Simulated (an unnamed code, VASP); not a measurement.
**One calculation of HgTe, two programs**

POSCAR

```
HgTe
1.0
    0.0245590456      3.3137169328      3.3137169328
    3.3137169328      0.0245590456      3.3137169328
    3.3137169328      3.3137169328      0.0245590456
Hg Te
1 1
Direct
    0.0006880562      0.0006880562      0.0006880562
    0.2493119438      0.2493119438      0.2493119438
```

File INCAR.step1:

```
PREC = Accurate
ENCUT = 400
EDIFF = 1E-5
ISMEAR = -1
SIGMA = 0.02
LREAL = False
LASPH = True
NELM = 120
ALGO = Normal
ISIF = 2
LWAVE = True
NBANDS = 16
GGA = PE
GGA_COMPAT = False
```

The input INCAR.step2:

```
PREC = Accurate
ENCUT = 400
EDIFF = 1E-6
ISMEAR = -1
SIGMA = 0.02
LREAL = False
LASPH = True
NELM = 120
ALGO = Normal
ISIF = 2
LWAVE = False
LCHARG = True
GGA = PE
LHFCALC = True
HFSCREEN = 0.2079
PRECFOCK = Normal
LELF = True
LVHAR = True
NBANDS = 16
ISTART = 1
GGA_COMPAT = False
```

Contents of KPOINTS:

```
Automatic mesh
0
Gamma
  4 4 4
```

Input for the unnamed code:

```yaml
crystal:
  lattice:
    - [0.0245590456, 3.3137169328, 3.3137169328]
    - [3.3137169328, 0.0245590456, 3.3137169328]
    - [3.3137169328, 3.3137169328, 0.0245590456]
  atoms:
    - { symbol: Hg, position: [0.0006880562, 0.0006880562, 0.0006880562] }
    - { symbol: Te, position: [0.2493119438, 0.2493119438, 0.2493119438] }
kpoints:
  mp_grid: { grid: [4, 4, 4] }
  band_path:
    path:
      - [0.0, 0.0, 0.0]
      - [-0.5, -0.5, 0.0]
      - [-0.375, -0.375, 0.25]
      - [-0.375, 0.0, 0.375]
      - [0.0, 0.0, 0.5]
      - [-0.5, -0.25, 0.25]
      - [-0.019857, -0.019857, -0.019857]
    npoints: 1
hamiltonian:
  xc: hse06
scf:
  occupations: { method: fermi_dirac, width: 0.02 }
  n_extra_bands: 4
output:
  forces: true
  stress: true
  eigenvalues: true
  write_density: true
  write_potential: true
  elf: true
  volumetric_format: npy
```

Change from the starting cell: shear_111 strain +1.1%.

Alike in both runs: task single point; functional HSE06; k mesh 4 × 4 × 4; occupations fermi-dirac, width 0.02 eV; no spin polarisation.

```csv
,VASP,unnamed code
version,VASP 6.6.1,unnamed code
potentials or method,"VASP PAW PBE potentials, release 64 (Hg, Te)","plane waves, PAW"
plane-wave cutoff (eV),400,420
valence electrons in the cell,18,36
```

|  | VASP | unnamed code | unnamed code less VASP |
| --- | --- | --- | --- |
| pressure (GPa) | -0.4 | -0.3 | +0.08 |
| traceless stress, the component that is largest in VASP (GPa) | -0.13 | -0.13 | +0.001 |
| rms of the force components (eV/Å) | 0.005 | 0.005 | -0.0001 |

Atom by atom the forces differ by 0.000 eV/Å (rms over components). With one functional, cell and mesh, what is left measures potentials, basis and numerics. VASP's potentials hold 18 valence electrons a cell and the unnamed code's 36, so a difference there can come from the potentials and not from the codes. The unnamed code's warnings: filled band counts differ across k points, stress exchange threshold loose, stress scf threshold loose.

The k mesh is coarse, so the values compare programs but aren't converged. Neither program's run includes spin-orbit coupling.

How long it took:

- unnamed code: 46 s of wall time on 4 threads of an Arm Neoverse N1, started by `dft run input.yaml --threads 4 --pin off --max-ram 3686MiB --backend cpu --events-out ev --progress --plain --runs-dir out`.

Each run was timed once on a shared host, so it is rough. A run may also have computed things that aren't shown. The unnamed code was a development build. These times show the scale of the cost.
